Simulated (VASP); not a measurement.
# MoCl6 in VASP: a series of runs

MoCl6 is run at these levels: LDA; tasks: single point.

Everything below comes from runs of VASP 6.6.1. Logs are shortened: lines on timing, memory, paths and dates and some standing lists are left out, and cuts for length are marked.

### 1 The cell of the first run

It takes space group P-31m (No. 162, trigonal). The conventional cell has a = 6.173 Å, b = 6.173 Å, c = 5.666 Å, α = 90.00°, β = 90.00°, γ = 120.00°. Mo (site symmetry -3m) has 6 Cl at 2.29 Å within 3.0 Å. Within 3.0 Å of Cl (site symmetry m) lie 1 Mo at 2.29 Å.

### 2 Single point, LDA

Input file INCAR:

```
SYSTEM = MoCl6
PREC     = Accurate       ! precision mode
ENCUT    = 520            ! plane-wave cutoff, eV
EDIFF    = 1E-7           ! SCF threshold, eV
ISMEAR   = 0              ! smearing method
SIGMA    = 0.01           ! smearing width, eV
LREAL    = .FALSE.        ! projectors in reciprocal space
LASPH    = .TRUE.         ! aspherical terms in the spheres
NELM     = 60             ! most SCF steps
ALGO     = Normal         ! electronic algorithm
ISIF     = 2              ! what is computed and relaxed
LWAVE    = .FALSE.        ! write WAVECAR
LCHARG   = .TRUE.         ! write CHGCAR
GGA      = CA             ! functional
LELF     = .TRUE.         ! ELF
LVHAR    = .TRUE.       
NBANDS   = 37             ! bands
```

Input file KPOINTS:

```
regular mesh
0
G
  3 3 3
  0 0 0
```

Input file POSCAR:

```
MoCl6
1.0
    6.1734760000      0.0000000000      0.0000000000
   -3.0867380000      5.3463870000      0.0000000000
    0.0000000000      0.0000000000      5.6659190000
Mo Cl
1 6
Direct
    0.0000000000      0.0000000000      0.5000000000
    0.3036070000      0.3036070000      0.2662880000
    0.0000000000      0.6963930000      0.2662880000
    0.6963930000      0.0000000000      0.2662880000
    0.0000000000      0.3036070000      0.7337120000
    0.3036070000      0.0000000000      0.7337120000
    0.6963930000      0.6963930000      0.7337120000
```

Potentials or basis: VASP PAW LDA potentials, release 64 (Mo_sv, Cl).

On the command line:

```bash
cat potpaw_LDA.64/Mo_sv/POTCAR potpaw_LDA.64/Cl/POTCAR > POTCAR
mpirun -np 1 vasp_std > vasp.out
```

OUTCAR:

```text
SYSTEM = MoCl6
   PREC = Accurate
   ENCUT = 520
   EDIFF = 1E-7
   ISMEAR = 0
   LREAL = .FALSE.
   LASPH = .TRUE.
   NELM = 60
   ISIF = 2
   GGA = CA

 ion  position               nearest neighbor table
   1  0.000  0.000  0.500-   2 2.29   3 2.29   5 2.29   7 2.29   6 2.29   4 2.29
   2  0.304  0.304  0.266-   1 2.29
   3  0.000  0.696  0.266-   1 2.29
   4  0.696  0.000  0.266-   1 2.29
   5  0.000  0.304  0.734-   1 2.29
   6  0.304  0.000  0.734-   1 2.29
   7  0.696  0.696  0.734-   1 2.29

  LATTYP: Found a hexagonal cell.
 ALAT       =     6.1734760000
 C/A-ratio  =     0.9177842434

  Lattice vectors:

 A1 = (   6.1734760000,   0.0000000000,   0.0000000000)
 A2 = (  -3.0867380000,   5.3463870000,   0.0000000000)
 A3 = (   0.0000000000,   0.0000000000,   5.6659190000)

Analysis of symmetry for initial positions (statically):
=====================================================================
 Subroutine PRICEL returns:
 Original cell was already a primitive cell.

 Routine SETGRP: Setting up the symmetry group for a
 hexagonal supercell.

 Subroutine GETGRP returns: Found 12 space group operations
 (whereof 12 operations were pure point group operations)
 out of a pool of 24 trial point group operations.

The static configuration has the point symmetry D_3d.

Analysis of symmetry for dynamics (positions and initial velocities):
=====================================================================
 Subroutine PRICEL returns:
 Original cell was already a primitive cell.

 Routine SETGRP: Setting up the symmetry group for a
 hexagonal supercell.

 Subroutine GETGRP returns: Found 12 space group operations
 (whereof 12 operations were pure point group operations)
 out of a pool of 24 trial point group operations.

The dynamic configuration has the point symmetry D_3d.

 Subroutine INISYM returns: Found 12 space group operations
 (whereof 12 operations are pure point group operations),
 and found     1 'primitive' translations

----------------------------------------------------------------------------------------

                                     Primitive cell

  volume of cell :     187.0081

[... 79 lines left out ...]
   NELM   =     60;   NELMIN=  2; NELMDL= -5     # of ELM steps
   EDIFF  = 0.1E-06   stopping-criterion for ELM
   LREAL  =      F    real-space projection
   EDIFFG = 0.1E-05   stopping-criterion for IOM
   NSW    =      0    number of steps for IOM
   IBRION =     -1    ionic relax: 0-MD 1-quasi-New 2-CG
   NFREE  =      0    steps in history (QN), initial steepest desc. (CG)
   ISIF   =      2    stress and relaxation
   ISYM   =      2    0-nonsym 1-usesym 2-fastsym
   POTIM  = 0.5000    time-step for ionic-motion
   TEBEG  =    0.0;   TEEND  =   0.0 temperature during run
   PSTRESS=    0.0 pullay stress
   NELECT =      56.0000    total number of electrons
   NUPDOWN=      -1.0000    fix difference up-down
   EMIN   =  10.00;   EMAX   =-10.00  energy-range for DOS
   EFERMI =   0.00;   METHOD = LEGACY
   ISMEAR =     0;   SIGMA  =   0.01  broadening in eV -4-tet -1-fermi 0-gaus
   EFERMI_NEDOS =   21; number of points for ismear=-14 and -15
   IALGO  =     38    algorithm
   IMIX   =      4    mixing-type and parameters
     AMIX     =   0.40;   BMIX     =  1.00
     AMIX_MAG =   1.60;   BMIX_MAG =  1.00
  volume/ion in A,a.u.               =      26.72       180.28
  Fermi-wavevector in a.u.,A,eV,Ry     =   1.095260  2.069742 16.321482  1.199595
  Thomas-Fermi vector in A             =   2.231581
   LORBIT       =      0    0 simple, 1 ext, 2 COOP (PROOUT), +10 PAW based schemes
   GGA     = CA    functional components
   LHFCALC =     F    Hartree Fock is set to
   AEXX    =    0.0000 exact exchange contribution
   IVDW    =     0    specifies the selected vdW correction
   LEPSILON=     F    determine dielectric tensor
   LRPA    =     F    only Hartree local field effects (RPA)
 non-spin polarized calculation
 Gauss-broadening in eV      SIGMA  =   0.01
  energy-cutoff  :      520.00
  volume of cell :      187.01
 maximum number of plane-waves:      5058
 NGX is ok and might be reduce to    48
   NGX = 23   NGY = 23   NGZ = 21

 number of electron      56.0000013 magnetization

 Free energy of the ion-electron system (eV)
  ---------------------------------------------------
  ext. energy  EPLUGINS =         0.00000000
  ---------------------------------------------------
  free energy    TOTEN  =       -30.79198760 eV

  energy without entropy =      -30.79198760  energy(sigma->0) =      -30.79198760

 E-fermi :   0.1122     XC(G=0):  -8.8105

 val. band max:       -0.0157035889   @ k =   0.3333   0.3333   0.0000
 cond. band min:       0.9212356289   @ k =   0.0000   0.0000   0.0000
 fundamental gap:      0.9369392177
 Fermi energy:         0.1121729870

 k-point     1 :       0.0000    0.0000    0.0000
  band No.  band energies     occupation
      1     -61.6450      2.00000
      2     -35.8640      2.00000
      3     -35.8581      2.00000
      4     -35.8581      2.00000
      5     -14.2602      2.00000
      6     -13.3763      2.00000
[... 269 lines left out ...]
     36       8.9954      0.00000
     37       9.0549      0.00000

------------------------ aborting loop because EDIFF is reached ----------------------------------------

  FORCE on cell =-STRESS in cart. coord.  units (eV):
  Direction    XX          YY          ZZ          XY          YZ          ZX
  --------------------------------------------------------------------------------------
  -------------------------------------------------------------------------------------
  Total       -2.9129150     -2.9129149     -3.0812523      0.0000000     -0.0000000     -0.0000000
  in kB      -24.9561662    -24.9561658    -26.3983830      0.0000000     -0.0000000     -0.0000000
  external PRESSURE =     -25.4369050 kB  Pullay stress =       0.0000000 kB

 VOLUME and BASIS-vectors are now :
 -----------------------------------------------------------------------------
  energy-cutoff  :      520.00
  volume of cell :      187.01
      direct lattice vectors                 reciprocal lattice vectors
     6.173476000  0.000000000  0.000000000     0.161983298  0.093521101  0.000000000
    -3.086738000  5.346387000  0.000000000     0.000000000  0.187042203  0.000000000
     0.000000000  0.000000000  5.665919000     0.000000000  0.000000000  0.176493875

 POSITION                                       TOTAL-FORCE (eV/Angst)
 -----------------------------------------------------------------------------------
      0.00000      0.00000      2.83296         0.000000     -0.000000      0.000000
      0.93716      1.62320      1.50877        -0.101278     -0.175419      0.114387
     -2.14958      3.72319      1.50877        -0.101278      0.175419      0.114387
      4.29917      0.00000      1.50877         0.202556     -0.000000      0.114387
     -0.93716      1.62320      4.15715         0.101278     -0.175419     -0.114387
      1.87431      0.00000      4.15715        -0.202556     -0.000000     -0.114387
      2.14958      3.72319      4.15715         0.101278      0.175419     -0.114387
 -----------------------------------------------------------------------------------
    total drift:                               -0.000000     -0.000000     -0.000000

  FREE ENERGIE OF THE ION-ELECTRON SYSTEM (eV)
  ---------------------------------------------------
  free  energy   TOTEN  =       -30.7919876006 eV

  energy  without entropy=      -30.7919876006  energy(sigma->0) =      -30.79198760
```

Wall time 83 s (1 thread of AMD EPYC 7R43 (Zen 3), shared host); peak memory 0.21 GiB.

Results:

| Quantity | Value |
| --- | --- |
| Free energy | -30.7920 eV |
| Pressure | -2.5 GPa |
| Largest force | 0.233 eV/Å |
| Band gap on the k mesh | 0.94 eV (least direct gap 1.07 eV) |

Forces in eV/Å, atoms in the order of the input:
```
Mo   0.000  0.000  0.000
Cl  -0.101 -0.175  0.114
Cl  -0.101  0.175  0.114
Cl   0.203  0.000  0.114
Cl   0.101 -0.175 -0.114
Cl  -0.203  0.000 -0.114
Cl   0.101  0.175 -0.114
```

Levels at points of the mesh, in eV from the valence-band top:
| k point | band 25 | band 26 | band 27 | band 28 | band 29 | band 30 | band 31 | band 32 |
| --- | --- | --- | --- | --- | --- | --- | --- | --- |
| (0.00, 0.00, 0.00) | -0.38 | -0.25 | -0.25 | -0.14 | 0.94 | 1.49 | 1.49 | 4.27 |

Caveat: an odd mesh through Γ misses points on the zone boundary, where band edges can lie.

### 3 Single point, LDA

Input file INCAR:

```
ALGO = Normal
EDIFF = 1E-6
ENCUT = 520
GGA = CA
ISIF = 2
ISMEAR = 0
LASPH = T
LCHARG = T
LELF = T
LREAL = F
LVHAR = T
LWAVE = F
NBANDS = 37
NELM = 60
PREC = Accurate
SIGMA = 0.01
```

Input file KPOINTS:

```
k-points
0
Gamma
  3 3 3
```

POSCAR: that of step 2 with these lines changed.

```diff
@@ -11,3 +11,3 @@
     0.0000000000      0.6963930000      0.2662880000
-    0.6963930000      0.0000000000      0.2662880000
+    0.6991986330      0.0056112661      0.2662880000
     0.0000000000      0.3036070000      0.7337120000
```

Potentials or basis: VASP PAW LDA potentials, release 64 (Mo_sv, Cl).

On the command line:

```bash
cat potpaw_LDA.64/Mo_sv/POTCAR potpaw_LDA.64/Cl/POTCAR > POTCAR
mpirun -np 1 vasp_std > vasp.out
```

Run time: 2.2 min. Hardware: 1 thread of AMD EPYC 7R43 (Zen 3), shared host; peak memory 0.23 GiB.

The run converged. Its results:

| Item | Value |
| --- | --- |
| Free energy | -30.7911 eV |
| Pressure | -2.6 GPa |
| Largest force | 0.249 eV/Å |
| Band gap on the k mesh | 0.94 eV (least direct gap 1.07 eV) |

Forces in eV/Å, atoms in the order of the input:
```
Mo  -0.001  0.020 -0.001
Cl  -0.073 -0.169  0.115
Cl  -0.128  0.181  0.113
Cl   0.202 -0.061  0.115
Cl   0.112 -0.166 -0.088
Cl  -0.202  0.011 -0.114
Cl   0.091  0.183 -0.140
```

Stress tensor (GPa, compression positive):
```
-2.50  0.11  0.00
 0.11 -2.50  0.08
 0.00  0.08 -2.65
```

Levels at points of the mesh, in eV from the valence-band top:
| k point | band 24 | band 25 | band 26 | band 27 | band 28 | band 29 | band 30 | band 31 | band 32 | band 33 |
| --- | --- | --- | --- | --- | --- | --- | --- | --- | --- | --- |
| (0.00, 0.00, 0.00) | -0.39 | -0.38 | -0.25 | -0.24 | -0.14 | 0.94 | 1.49 | 1.49 | 4.27 | 4.27 |

Caveat: an odd mesh through Γ misses points on the zone boundary, where band edges can lie.
